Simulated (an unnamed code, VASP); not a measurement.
**One calculation of Sn, two programs**

INCAR

```
PREC = Accurate ; ENCUT = 520
EDIFF = 1E-6 ; ISMEAR = 0
SIGMA = 0.15 ; LREAL = F
LASPH = T ; NELM = 100
ALGO = Fast ; ISIF = 2
LWAVE = F ; LCHARG = F
GGA = PS ; IVDW = 12
NBANDS = 13
```

File KPOINTS:

```
Automatic mesh
0
Gamma
  20 20 20
```

File POSCAR:

```
Sn
1.0
   -1.8646621200      1.9175907600      2.2448083200
    1.8646621200     -1.9175907600      2.2448083200
    1.8646621200      1.9175907600     -2.2448083200
Sn
1
Direct
    0.0000000000      0.0000000000      0.0000000000
```

Input for the unnamed code:

```yaml
crystal:
  lattice:
    - [-1.86466212, 1.91759076, 2.24480832]
    - [1.86466212, -1.91759076, 2.24480832]
    - [1.86466212, 1.91759076, -2.24480832]
  atoms:
    - { symbol: Sn, position: [0.0, 0.0, 0.0] }
basis:
  ecutwfc: 420
kpoints:
  mp_grid: { grid: [20, 20, 20] }
hamiltonian:
  xc: pbesol
  dispersion: d3bj
scf:
  occupations: { method: gaussian, width: 0.15 }
output:
  forces: true
  stress: true
  eigenvalues: true
```

Change from the starting cell: strain +0.080 along x and y, -0.040 along z, atoms carried along.

Alike in both runs: task single point; functional PBEsol; dispersion D3(BJ); k mesh 20 × 20 × 20; occupations gaussian, width 0.15 eV; no spin polarisation.

```csv
,VASP,unnamed code
version,VASP 6.6.1,unnamed code
potentials or method,"VASP PAW PBE potentials, release 64 (Sn_d)","scalar-relativistic, plane waves, PAW"
plane-wave cutoff (eV),520,420
valence electrons in the cell,14,14
```

|  | VASP | unnamed code | unnamed code less VASP |
| --- | --- | --- | --- |
| gap on the k mesh at the Fermi level (eV) | none | none | - |
| pressure (GPa) | -1.0 | -1.0 | 0.00 |
| traceless stress, the component that is largest in VASP (GPa) | 0.47 | 0.47 | -0.002 |

VASP's potentials were made for PBE, not for PBEsol. A gap of «none» marks a metal or a gap that the smearing closes. The unnamed code's warnings: dispersion switch in reach.

Cost of the runs:

- unnamed code: 42 s of wall time on 1 thread of an Intel Xeon at 2.5 GHz (Skylake/Cascade Lake), started by `dft run input.yaml --threads 1 --pin off --max-ram 2560MiB --backend cpu --events-out ev --progress --plain --runs-dir out`.

Each time is that of a single run on a shared host, so it is rough. A run may also have computed things that aren't shown. The unnamed code was a development build.
